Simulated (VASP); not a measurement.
A run of VASP 6.6.1 is set up as follows.

Contents of INCAR:

```
SYSTEM = SiW3
ALGO = Normal ; EDIFF = 1E-6
ENCUT = 500 ; GGA = RE
GGA_COMPAT = .False. ; ISIF = 2
ISMEAR = 0 ; LASPH = .True.
LCHARG = .False. ; LREAL = .False.
LWAVE = .False. ; NBANDS = 31
NELM = 120 ; PREC = Accurate
SIGMA = 0.1
```

The input KPOINTS:

```
k-points
0
Gamma
  6 6 6
  0 0 0
```

File POSCAR:

```
SiW3
1.0
   -2.6061700000      2.6061700000      2.6061700000
    2.6061700000     -2.6061700000      2.6061700000
    2.6061700000      2.6061700000     -2.6061700000
Si W
1 3
Direct
    0.0000000000      0.0000000000      0.0000000000
    0.5000000000      0.5000000000      0.0000000000
    0.5000000000      0.0000000000      0.5000000000
    0.0000000000      0.5000000000      0.5000000000
```

Potentials or basis: VASP PAW PBE potentials, release 64 (Si, W_sv).

Command:

```bash
$ cat potpaw_PBE.64/Si/POTCAR potpaw_PBE.64/W_sv/POTCAR > POTCAR
$ mpirun -np 1 vasp_std > vasp.out
```

Q: What does it give for the band gap on the k mesh?

A: Zero (bands 23 and 24 overlap by 1.50 eV).

Q: Estimate the pressure.

A: 2.5 GPa.

Caveat: the PAW data sets were made with another functional, which shifts forces and pressure a little; spin-orbit coupling is left out, which moves the levels of the heavy elements.

Cost: the revPBE single point behind this (4 atoms in its input) took 26 s on one MPI rank of Intel Xeon 8481C. The host was shared with other jobs, which can slow a run.
